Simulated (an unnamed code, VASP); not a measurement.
# Nb2Sn2S in VASP and in the unnamed code

The input INCAR:

```
PREC = Accurate
ENCUT = 520
EDIFF = 1E-6
ISMEAR = 0
SIGMA = 0.1
LREAL = F
LASPH = T
NELM = 60
ALGO = Normal
ISIF = 2
LWAVE = F
LCHARG = F
GGA = PE
NBANDS = 38
```

The input KPOINTS:

```
regular mesh
0
Gamma
  6 6 4
```

The input POSCAR:

```
Nb2Sn2S
1.0
    4.0032452600      0.0000000000      0.0000000000
   -2.0016226300      3.4669121000      0.0000000000
    0.0000000000      0.0000000000      6.9983037700
Nb Sn S
2 2 1
Direct
    0.3333333300      0.6666666700      0.2839952400
    0.6666666700      0.3333333300      0.7160047600
    0.3333333300      0.6666666700      0.6290934100
    0.6666666700      0.3333333300      0.3709065900
    0.0000000000      0.0000000000      0.0000000000
```

Input for the unnamed code:

```yaml
crystal:
  lattice:
    - [4.00324526, 0.0, 0.0]
    - [-2.00162263, 3.4669121, 0.0]
    - [0.0, 0.0, 6.99830377]
  atoms:
    - { symbol: Nb, position: [0.33333333, 0.66666667, 0.28399524] }
    - { symbol: Nb, position: [0.66666667, 0.33333333, 0.71600476] }
    - { symbol: Sn, position: [0.33333333, 0.66666667, 0.62909341] }
    - { symbol: Sn, position: [0.66666667, 0.33333333, 0.37090659] }
    - { symbol: S, position: [0.0, 0.0, 0.0] }
basis:
  ecutwfc: 420
kpoints:
  mp_grid: { grid: [6, 6, 4] }
hamiltonian:
  xc: pbe
scf:
  occupations: { method: gaussian, width: 0.1 }
  lower_state_search: "off"
output:
  forces: true
  stress: true
  eigenvalues: true
```

Change from the starting cell: species swapped into the Tm2SO2 type (P-3m1, No. 164).

Alike in both runs: task single point; functional PBE; k mesh 6 × 6 × 4; occupations gaussian, width 0.1 eV; no spin polarisation.

|  | VASP | unnamed code |
| --- | --- | --- |
| version | VASP 6.6.1 | unnamed code |
| potentials or method | VASP PAW PBE potentials, release 64 (Nb_sv, Sn_d, S), cutoff 520 eV | scalar-relativistic, plane waves, PAW |
| valence electrons in the cell | 60 | 60 |

|  | VASP | unnamed code | unnamed code less VASP |
| --- | --- | --- | --- |
| gap on the k mesh at the Fermi level (eV) | none | none | - |
| rms of the force components (eV/Å) | 3.492 | 3.476 | -0.0159 |

Atom by atom the forces differ by 0.016 eV/Å (rms over components). A gap of «none» marks a metal or a gap that the smearing closes.

Cost of the runs:

- unnamed code: 4.1 s of wall time on 1 thread of an Arm Neoverse V2, started by `dft run input.yaml --threads 1 --pin off --max-ram 2560MiB --backend cpu --events-out ev --progress --plain --runs-dir out`.

Each run was timed once on a shared host, so it is rough. A time includes anything else that the run computed. The unnamed code was a development build. These times show the scale of the cost.
